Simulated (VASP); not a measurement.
# Te (Pm-3m) in VASP: further runs

Runs on Te. Level: r2SCAN. Tasks: single point, relaxation of cell and atoms.

Everything below comes from runs of VASP 6.6.1. Logs are shortened: lines on timing, memory, paths and dates and some standing lists are left out, and cuts for length are marked.

**1. The cell of the first run**

It takes space group Pm-3m (No. 221, cubic). Conventional cell: a = 3.181 Å, b = 3.181 Å, c = 3.181 Å, α = 90.00°, β = 90.00°, γ = 90.00°. Te (site symmetry m-3m) has 6 Te at 3.18 Å within 4.2 Å.

This isn't the form of Te at room conditions, which is trigonal, of chains.

**2. Single point, r2SCAN**

POSCAR

```
Te
1.0
    3.1813980860      0.0000000000      0.0000000000
    0.0000000000      3.1813980860      0.0000000000
    0.0000000000      0.0000000000      3.1813980860
Te
1
Direct
    0.0000000000      0.0000000000      0.0000000000
```

INCAR.step1

```
SYSTEM = Te
PREC = Accurate ; ENCUT = 550
ISMEAR = 1 ; SIGMA = 0.05
LREAL = .False. ; LASPH = .True.
NELM = 120 ; NBANDS = 9
GGA = PE ; ALGO = Normal
EDIFF = 1E-5 ; LWAVE = .True.
LCHARG = .False. ; GGA_COMPAT = .False.
```

INCAR.step2

```
SYSTEM = Te
PREC = Accurate ; ENCUT = 550
EDIFF = 1E-6 ; ISMEAR = 1
SIGMA = 0.05 ; LREAL = .False.
LASPH = .True. ; NELM = 120
ALGO = Normal ; ISIF = 2
LWAVE = .False. ; LCHARG = .False.
METAGGA = R2SCAN ; LMIXTAU = .True.
NBANDS = 9 ; ISTART = 1
GGA_COMPAT = .False.
```

KPOINTS

```
regular mesh
0
Gamma
  7 7 7
  0 0 0
```

Potentials or basis: VASP PAW PBE potentials, release 64 (Te).

On the command line:

```sh
$ cat potpaw_PBE.64/Te/POTCAR > POTCAR
$ cp INCAR.step1 INCAR
$ mpirun -np 1 vasp_std > vasp.out
$ cp INCAR.step2 INCAR
$ mpirun -np 1 vasp_std > vasp.out
```

OUTCAR:

```text
SYSTEM = Te
   PREC = Accurate
   ENCUT = 550
   EDIFF = 1E-6
   ISMEAR = 1
   LREAL = .False.
   LASPH = .True.
   NELM = 120
   ISIF = 2
   METAGGA = R2SCAN
   ISTART = 1

 ion  position               nearest neighbor table
   1  0.000  0.000  0.000-

  LATTYP: Found a simple cubic cell.
 ALAT       =     3.1813980860

  Lattice vectors:

 A1 = (   3.1813980860,   0.0000000000,   0.0000000000)
 A2 = (   0.0000000000,   3.1813980860,   0.0000000000)
 A3 = (   0.0000000000,   0.0000000000,   3.1813980860)

Analysis of symmetry for initial positions (statically):
=====================================================================
 Subroutine PRICEL returns:
 Original cell was already a primitive cell.

 Routine SETGRP: Setting up the symmetry group for a
 simple cubic supercell.

 Subroutine GETGRP returns: Found 48 space group operations
 (whereof 48 operations were pure point group operations)
 out of a pool of 48 trial point group operations.

The static configuration has the point symmetry O_h .

Analysis of symmetry for dynamics (positions and initial velocities):
=====================================================================
 Subroutine PRICEL returns:
 Original cell was already a primitive cell.

 Routine SETGRP: Setting up the symmetry group for a
 simple cubic supercell.

 Subroutine GETGRP returns: Found 48 space group operations
 (whereof 48 operations were pure point group operations)
 out of a pool of 48 trial point group operations.

The dynamic configuration has the point symmetry O_h .

 Subroutine INISYM returns: Found 48 space group operations
 (whereof 48 operations are pure point group operations),
 and found     1 'primitive' translations

----------------------------------------------------------------------------------------

                                     Primitive cell

  volume of cell :      32.1999

  direct lattice vectors                    reciprocal lattice vectors
     3.181398086  0.000000000  0.000000000     0.314327215  0.000000000  0.000000000
     0.000000000  3.181398086  0.000000000     0.000000000  0.314327215  0.000000000
     0.000000000  0.000000000  3.181398086     0.000000000  0.000000000  0.314327215

  length of vectors
     3.181398086  3.181398086  3.181398086     0.314327215  0.314327215  0.314327215

  position of ions in fractional coordinates (direct lattice)
     0.000000000  0.000000000  0.000000000

  ion indices of the primitive-cell ions
   primitive index   ion index
                 1           1

----------------------------------------------------------------------------------------

 KPOINTS: regular mesh

Automatic generation of k-mesh.
 Grid dimensions read from file:
 generate k-points for:    7    7    7

 Generating k-lattice:

  Cartesian coordinates                     Fractional coordinates (reciprocal lattice)
     0.044903888  0.000000000  0.000000000     0.142857143  0.000000000  0.000000000
     0.000000000  0.044903888  0.000000000     0.000000000  0.142857143  0.000000000
     0.000000000  0.000000000  0.044903888     0.000000000  0.000000000  0.142857143

  Length of vectors
     0.044903888  0.044903888  0.044903888

  Shift w.r.t. Gamma in fractional coordinates (k-lattice)
     0.000000000  0.000000000  0.000000000

 Subroutine IBZKPT returns following result:
 ===========================================

 Found     20 irreducible k-points:

 Following reciprocal coordinates:
            Coordinates               Weight
  0.000000  0.000000  0.000000      1.000000
  0.142857  0.000000  0.000000      6.000000
  0.285714  0.000000  0.000000      6.000000
  0.428571  0.000000  0.000000      6.000000
  0.142857  0.142857  0.000000     12.000000
  0.285714  0.142857  0.000000     24.000000
[... 12 lines left out ...]
  0.428571  0.428571  0.285714     24.000000
  0.428571  0.428571  0.428571      8.000000
   k-points           NKPTS =     20   k-points in BZ     NKDIM =     20   number of bands    NBANDS=      9
   number of dos      NEDOS =    301   number of ions     NIONS =      1
   total plane-waves  NPLWV =  13824
   dimension x,y,z NGX =    24 NGY =   24 NGZ =   24
   dimension x,y,z NGXF=    48 NGYF=   48 NGZF=   48
   ions per type =               1
   NGX,Y,Z   is equivalent  to a cutoff of  12.54, 12.54, 12.54 a.u.
   NGXF,Y,Z  is equivalent  to a cutoff of  25.08, 25.08, 25.08 a.u.
 SYSTEM =  Te
   PREC   = accura    normal or accurate (medium, high low for compatibility)
   ISTART =      1    job   : 0-new  1-cont  2-samecut
   ICHARG =      0    charge: 1-file 2-atom 10-const
   ISPIN  =      1    spin polarized calculation?
   LNONCOLLINEAR =      F non collinear calculations
   LSORBIT =      F    spin-orbit coupling
   LASPH  =      T    aspherical Exc in radial PAW
   ENCUT  =  550.0 eV  40.42 Ry    6.36 a.u.   6.08  6.08  6.08*2*pi/ulx,y,z
   NELM   =    120;   NELMIN=  2; NELMDL=  0     # of ELM steps
   EDIFF  = 0.1E-05   stopping-criterion for ELM
   LREAL  =      F    real-space projection
   EDIFFG = 0.1E-04   stopping-criterion for IOM
   NSW    =      0    number of steps for IOM
   IBRION =     -1    ionic relax: 0-MD 1-quasi-New 2-CG
   NFREE  =      0    steps in history (QN), initial steepest desc. (CG)
   ISIF   =      2    stress and relaxation
   ISYM   =      2    0-nonsym 1-usesym 2-fastsym
   POTIM  = 0.5000    time-step for ionic-motion
   TEBEG  =    0.0;   TEEND  =   0.0 temperature during run
   PSTRESS=    0.0 pullay stress
   NELECT =       6.0000    total number of electrons
   NUPDOWN=      -1.0000    fix difference up-down
   EMIN   =  10.00;   EMAX   =-10.00  energy-range for DOS
   EFERMI =   0.00;   METHOD = LEGACY
   ISMEAR =     1;   SIGMA  =   0.05  broadening in eV -4-tet -1-fermi 0-gaus
   EFERMI_NEDOS =   21; number of points for ismear=-14 and -15
   IALGO  =     38    algorithm
   IMIX   =      4    mixing-type and parameters
     AMIX     =   0.40;   BMIX     =  1.00
     AMIX_MAG =   1.60;   BMIX_MAG =  1.00
  volume/ion in A,a.u.               =      32.20       217.30
  Fermi-wavevector in a.u.,A,eV,Ry     =   0.935062  1.767012 11.896139  0.874342
  Thomas-Fermi vector in A             =   2.061931
   LORBIT       =      0    0 simple, 1 ext, 2 COOP (PROOUT), +10 PAW based schemes
   METAGGA = R2SCAN    functional components
   LHFCALC =     F    Hartree Fock is set to
   AEXX    =    0.0000 exact exchange contribution
   IVDW    =     0    specifies the selected vdW correction
   LEPSILON=     F    determine dielectric tensor
   LRPA    =     F    only Hartree local field effects (RPA)
 non-spin polarized calculation
 Methfessel and Paxton  Order N= 1 SIGMA  =   0.05
  energy-cutoff  :      550.00
  volume of cell :       32.20
 maximum number of plane-waves:       956
   NGX = 13   NGY = 13   NGZ = 13

 number of electron       6.0000000 magnetization

 Free energy of the ion-electron system (eV)
  ---------------------------------------------------
  ext. energy  EPLUGINS =         0.00000000
  ---------------------------------------------------
  free energy    TOTEN  =       -25.29610121 eV

  energy without entropy =      -25.29561628  energy(sigma->0) =      -25.29593957

 E-fermi :   6.5600     XC(G=0):  -9.8205

 val. band max:        6.5383129955   @ k =   0.2857   0.1429   0.1429
 cond. band min:       6.8157865774   @ k =   0.2857   0.1429   0.1429
 fundamental gap:      0.2774735819
 Fermi energy:         6.5600421546

 k-point     1 :       0.0000    0.0000    0.0000
  band No.  band energies     occupation
      1      -7.8098      2.00000
      2       7.7897      0.00000
      3       7.7897      0.00000
      4       7.7897      0.00000
      5      12.8797      0.00000
      6      12.8797      0.00000
      7      13.8248      0.00000
      8      24.8776      0.00000
      9      24.8776      0.00000

 k-point     2 :       0.1429    0.0000    0.0000
  band No.  band energies     occupation
      1      -7.5541      2.00000
      2       5.5631      2.00000
      3       8.0180      0.00000
      4       8.0180      0.00000
      5      13.1097      0.00000
      6      13.7224      0.00000
      7      15.9712      0.00000
      8      22.1853      0.00000
      9      22.1853      0.00000

 k-point     3 :       0.2857    0.0000    0.0000
  band No.  band energies     occupation
      1      -6.8573      2.00000
      2       2.5125      2.00000
      3       8.6024      0.00000
      4       8.6024      0.00000
      5      13.7528      0.00000
      6      14.5877      0.00000
      7      19.5218      0.00000
      8      19.5490      0.00000
      9      19.5490      0.00000

 k-point     4 :       0.4286    0.0000    0.0000
  band No.  band energies     occupation
      1      -6.0759      2.00000
      2       0.4570      2.00000
      3       9.1768      0.00000
      4       9.1768      0.00000
      5      14.5302      0.00000
      6      15.9779      0.00000
      7      17.9083      0.00000
      8      17.9255      0.00000
      9      17.9255      0.00000
[... 157 lines left out ...]
 k-point    18 :       0.4286    0.2857    0.2857
  band No.  band energies     occupation
      1      -4.1096      2.00000
      2       2.1630      2.00000
      3       4.6821      2.00000
      4       5.1752      2.00000
      5      11.8322      0.00000
      6      12.8117      0.00000
      7      15.1111      0.00000
      8      19.6176      0.00000
      9      22.6499      0.00000

 k-point    19 :       0.4286    0.4286    0.2857
  band No.  band energies     occupation
      1      -3.2688      2.00000
      2       2.7498      2.00000
      3       2.8391      2.00000
      4       5.5757      2.00000
      5      10.4522      0.00000
      6      13.2554      0.00000
      7      13.4277      0.00000
      8      17.5398      0.00000
      9      24.1286      0.00000

 k-point    20 :       0.4286    0.4286    0.4286
  band No.  band energies     occupation
      1      -2.3887      2.00000
      2       3.3368      2.00000
      3       3.3368      2.00000
      4       3.5365      2.00000
      5      11.2624      0.00000
      6      11.6865      0.00000
      7      11.6865      0.00000
      8      15.3627      0.00000
      9      27.9038      0.00000

------------------------ aborting loop because EDIFF is reached ----------------------------------------

  FORCE on cell =-STRESS in cart. coord.  units (eV):
  Direction    XX          YY          ZZ          XY          YZ          ZX
  --------------------------------------------------------------------------------------
  -------------------------------------------------------------------------------------
  Total       -0.0029999     -0.0029999     -0.0029999      0.0000000      0.0000000      0.0000000
  in kB       -0.1492648     -0.1492648     -0.1492648      0.0000000      0.0000000      0.0000000
  external PRESSURE =      -0.1492648 kB  Pullay stress =       0.0000000 kB

 VOLUME and BASIS-vectors are now :
 -----------------------------------------------------------------------------
  energy-cutoff  :      550.00
  volume of cell :       32.20
      direct lattice vectors                 reciprocal lattice vectors
     3.181398086  0.000000000  0.000000000     0.314327215  0.000000000  0.000000000
     0.000000000  3.181398086  0.000000000     0.000000000  0.314327215  0.000000000
     0.000000000  0.000000000  3.181398086     0.000000000  0.000000000  0.314327215

 POSITION                                       TOTAL-FORCE (eV/Angst)
 -----------------------------------------------------------------------------------
      0.00000      0.00000      0.00000         0.000000      0.000000      0.000000
 -----------------------------------------------------------------------------------
    total drift:                               -0.000000      0.000000      0.000000

  FREE ENERGIE OF THE ION-ELECTRON SYSTEM (eV)
  ---------------------------------------------------
  free  energy   TOTEN  =       -25.2961012146 eV

  energy  without entropy=      -25.2956162794  energy(sigma->0) =      -25.29593957
```

Run time: 26 s. Hardware: 1 thread of Intel Xeon 8481C, shared host; peak memory 0.14 GiB.

What came out:

```
Free energy            : -25.2961 eV
Pressure               : 0.0 GPa
Band gap on the k mesh : zero (bands 3 and 4 overlap by 5.64 eV)
```

Caveat: the PAW data sets were made with another functional, which shifts forces and pressure a little; spin-orbit coupling is left out, which moves the levels of the heavy elements.

(Continued in part 2 of 2.)

The gap in the log of VASP goes by the Fermi energy; the results here count the filled bands.